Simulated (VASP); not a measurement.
# MnO2 (R-3m) in VASP: notebook, part 2 of 2

VASP 6.6.1. The steps go on from the part before.

## Step 4: Single point, PBEsol+U, collinear spin, ferromagnetic start

This run uses another cell than the first one, of 11.45 Å³/atom.

File INCAR:

```
SYSTEM = MnO2
PREC = Accurate
ENCUT = 700
EDIFF = 1E-6
ISMEAR = -1
SIGMA = 0.1
LREAL = .False.
LASPH = .True.
NELM = 200
ALGO = Normal
ISIF = 2
LWAVE = .False.
LCHARG = .False.
ISPIN = 2
MAGMOM = 4 0 0
LORBIT = 11
LMAXMIX = 4
LDAU = .True.
LDAUTYPE = 2
LDAUL = 2 -1
LDAUU = 3.5 0
LDAUJ = 0 0
LDAUPRINT = 1
GGA = PS
NBANDS = 24
GGA_COMPAT = .False.
```

File KPOINTS:

```
Automatic mesh
0
Gamma
  12 12 12
  0 0 0
```

File POSCAR:

```
MnO2
1.0
    1.4564504789      0.8408820766      4.6738353651
   -1.4564504789      0.8408820766      4.6738353651
    0.0000000000     -1.6817641533      4.6738353651
Mn O
1 2
Direct
    0.0000000000      0.0000000000      0.0000000000
    0.2643644900      0.2643644900      0.2643644900
    0.7356355100      0.7356355100      0.7356355100
```

Potentials or basis: VASP PAW PBE potentials, release 64 (Mn_sv, O).

On the command line:

```sh
> cat potpaw_PBE.64/Mn_sv/POTCAR potpaw_PBE.64/O/POTCAR > POTCAR
> mpirun -np 1 vasp_std > vasp.out
```

OUTCAR:

```text
SYSTEM = MnO2
   PREC = Accurate
   ENCUT = 700
   EDIFF = 1E-6
   ISMEAR = -1
   LREAL = .False.
   LASPH = .True.
   NELM = 200
   ISIF = 2
   ISPIN = 2
   LORBIT = 11
   GGA = PS

 ion  position               nearest neighbor table
   1  0.000  0.000  0.000-   3 1.94   3 1.94   2 1.94   2 1.94   3 1.94   2 1.94
   2  0.264  0.264  0.264-   1 1.94   1 1.94   1 1.94
   3  0.736  0.736  0.736-   1 1.94   1 1.94   1 1.94

  LATTYP: Found a trigonal (rhomboedric) cell.
 ALAT       =     4.9671991790
 COS(alpha) =     0.8280515397

  Lattice vectors:

 A1 = (   1.4564504789,   0.8408820766,   4.6738353651)
 A2 = (  -1.4564504789,   0.8408820766,   4.6738353651)
 A3 = (   0.0000000000,  -1.6817641533,   4.6738353651)

Analysis of symmetry for initial positions (statically):
=====================================================================
 Subroutine PRICEL returns:
 Original cell was already a primitive cell.

 Routine SETGRP: Setting up the symmetry group for a
 trigonal (rhombohedral) supercell.

[... 1530 lines left out ...]
------------------------ aborting loop because EDIFF is reached ----------------------------------------

  FORCE on cell =-STRESS in cart. coord.  units (eV):
  Direction    XX          YY          ZZ          XY          YZ          ZX
  --------------------------------------------------------------------------------------
  -------------------------------------------------------------------------------------
  Total       -2.0450110     -2.0450110     -1.3571401      0.0000000      0.0000000      0.0000000
  in kB      -95.4005224    -95.4005225    -63.3110917      0.0000000      0.0000000      0.0000000
  external PRESSURE =     -84.7040455 kB  Pullay stress =       0.0000000 kB

 VOLUME and BASIS-vectors are now :
 -----------------------------------------------------------------------------
  energy-cutoff  :      700.00
  volume of cell :       34.34
      direct lattice vectors                 reciprocal lattice vectors
     1.456450479  0.840882077  4.673835365     0.343300378  0.198204566  0.071319015
    -1.456450479  0.840882077  4.673835365    -0.343300378  0.198204566  0.071319015
     0.000000000 -1.681764153  4.673835365     0.000000000 -0.396409131  0.071319015

 POSITION                                       TOTAL-FORCE (eV/Angst)
 -----------------------------------------------------------------------------------
      0.00000      0.00000      0.00000         0.000000     -0.000000     -0.000000
      0.00000     -0.00000      3.70679        -0.000000     -0.000000      0.715734
      0.00000     -0.00000     10.31472        -0.000000      0.000000     -0.715734
 -----------------------------------------------------------------------------------
    total drift:                                0.000000     -0.000000      0.000000

  FREE ENERGIE OF THE ION-ELECTRON SYSTEM (eV)
  ---------------------------------------------------
  free  energy   TOTEN  =       -22.8144790846 eV

  energy  without entropy=      -22.8144531587  energy(sigma->0) =      -22.81446612

 total charge

# of ion       s       p       d       tot
------------------------------------------
    1        2.200   6.102   4.401  12.703
    2        1.572   3.387   0.000   4.959
    3        1.572   3.387   0.000   4.959
--------------------------------------------------
tot          5.344  12.876   4.401  22.622

 magnetization (x)

# of ion       s       p       d       tot
------------------------------------------
    1        0.025   0.019   3.039   3.082
    2        0.002  -0.100   0.000  -0.098
    3        0.002  -0.100   0.000  -0.098
--------------------------------------------------
tot          0.029  -0.181   3.039   2.887
```

stdout:

```text
POSCAR found type information on POSCAR MnO
 POSCAR found :  2 types and       3 ions
 scaLAPACK will be used
 -----------------------------------------------------------------------------
|                                                                             |
|                                                                             |
|     You enforced a specific xc type in the INCAR file but a different       |
|     I HOPE YOU KNOW WHAT YOU ARE DOING!                                     |
|                                                                             |
 -----------------------------------------------------------------------------

 LDA part: xc-table for (Slater+PW92), standard interpolation
 POSCAR, INCAR and KPOINTS ok, starting setup
 FFT: planning ... GRIDC
 FFT: planning ... GRID_SOFT
 FFT: planning ... GRID
 WAVECAR not read
 entering main loop
```

It took 18 min on 1 thread of Intel Xeon Platinum 8488C (Sapphire Rapids), shared host; peak memory 0.65 GiB.

What came out:

| Quantity | Value |
| --- | --- |
| Free energy | -22.8145 eV |
| Pressure | -8.5 GPa |
| Largest force | 0.716 eV/Å |
| Band gap on the k mesh | 1.78 eV (least direct gap 1.89 eV) |
| Net moment | 3.00 μB per cell |
| Site moments | Mn +3.08; O -0.10 μB |
| Valence electrons inside the program's atomic spheres | Mn 12.70; O 4.96 |

Forces on the atoms (eV/Å):
```
Mn   0.000  0.000  0.000
O    0.000  0.000  0.716
O    0.000  0.000 -0.716
```

Stress tensor (GPa, compression positive):
```
-9.54  0.00  0.00
 0.00 -9.54  0.00
 0.00  0.00 -6.33
```

Levels at points of the mesh, in eV from the valence-band top:
Spin up:
```tsv
k point	band 12	band 13	band 14	band 15	band 16	band 17	band 18	band 19
(0.00, 0.00, 0.00)	-0.78	-0.56	-0.56	-0.23	3.10	3.10	7.26	10.44
(0.50, 0.00, 0.00)	-2.40	-2.00	-1.35	-1.33	2.20	2.90	12.19	13.26
(0.50, 0.50, 0.00)	-2.31	-2.10	-1.50	-1.05	2.47	2.99	11.25	12.52
(0.50, 0.50, 0.50)	-1.50	-0.61	-0.61	-0.37	3.12	3.12	9.33	9.51
```
Spin down:
```tsv
k point	band 8	band 9	band 10	band 11	band 12	band 13	band 14	band 15	band 16	band 17
(0.00, 0.00, 0.00)	-3.89	-3.89	-0.73	-0.73	-0.35	2.64	2.64	4.03	5.09	5.09
(0.50, 0.00, 0.00)	-3.62	-3.18	-2.37	-2.07	-1.39	2.84	3.34	3.57	4.58	5.07
(0.50, 0.50, 0.00)	-3.88	-3.11	-2.16	-1.82	-1.13	2.66	3.35	3.60	4.66	5.12
(0.50, 0.50, 0.50)	-3.86	-3.53	-1.61	-0.77	-0.77	2.65	2.65	3.99	5.11	5.11
```

Eigenvalues of the final occupation matrices:
```tsv
site	spin	trace	eigenvalues
site 1 d	1	3.74	0.48 0.48 0.92 0.92 0.92
site 1 d	2	0.69	0.06 0.07 0.07 0.25 0.25
```

Caveat: the cell stands under tension; the PAW data sets were made with another functional, which shifts forces and pressure a little; a cell with one magnetic atom can't hold antiferromagnetic order, which such compounds often take.

## Step 5: Overview

```tsv
potentials or basis	cell	cutoff (eV)	gap on the mesh (eV)	pressure (GPa)	moment (μB)	largest force (eV/Å)
VASP PAW PBE potentials, release 64 (Mn_pv, O)	a = 4.904 Å, angles 34.1°, 3 atoms	520	1.86	-0.2	3.00	0.11
VASP PAW PBE potentials, release 64 (Mn_pv, O)	a = 4.936 Å, angles 34.1°, 3 atoms	520	1.75	-3.6	3.00	0.36
VASP PAW PBE potentials, release 64 (Mn_sv, O)	a = 4.967 Å, angles 34.1°, 3 atoms	700	1.78	-8.5	3.00	0.72
```

Alike in all rows: task single point; level PBEsol+U; spin collinear, ferromagnetic start; Mn d U = 3.5 eV; k mesh 12 × 12 × 12; smearing fermi-dirac 0.1 eV.

Caveats: the PAW data sets were made with another functional, which shifts forces and pressure a little; a cell with one magnetic atom can't hold antiferromagnetic order, which such compounds often take; the cell stands under tension (at least some runs).

Total energies depend on the potentials used, so only differences within one code and one set of settings carry meaning.
